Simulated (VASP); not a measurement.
Input of a VASP 6.6.1 run:

Contents of INCAR:

```
  ALGO = Normal
  DIPOL = 0.5 0.5 0.660
  EDIFF = 1E-6
  ENCUT = 520
  GGA = PE
  IDIPOL = 3
  ISIF = 2
  ISMEAR = 0
  IVDW = 12
  LASPH = T
  LCHARG = F
  LDIPOL = T
  LREAL = F
  LWAVE = F
  NBANDS = 11
  NELM = 100
  PREC = Accurate
  SIGMA = 0.1
```

File KPOINTS:

```
k-points
0
Gamma
  4 4 1
```

Contents of POSCAR:

```
HF
1.0
    5.5001966168      0.0000000000      0.0000000000
   -2.7500983084      4.7633099959      0.0000000000
    0.0000000000      0.0000000000     22.7178917320
F H
1 1
Direct
    0.4536201618      0.8481330721      0.6710688540
    0.4335091853      0.6942406832      0.6483862885
```

Potentials or basis: VASP PAW PBE potentials, release 64 (F, H).

Launch:

```console
$ cat potpaw_PBE.64/F/POTCAR potpaw_PBE.64/H/POTCAR > POTCAR
$ mpirun -np 1 vasp_std > vasp.out
```

Estimate the dispersion energy per atom.

-0.002 eV.

Estimate the gap between the frontier levels.

7.71 eV.

What does it give for the largest force?

0.609 eV/Å.

Forces on the atoms (eV/Å):
```
F    0.178 -0.417 -0.407
H   -0.178  0.417  0.407
```

The PBE+D3(BJ) single point behind this (2 atoms in its input) needed 62 s of wall time on one MPI rank of Intel Xeon 6975P-C (Granite Rapids). The host was shared with other jobs.
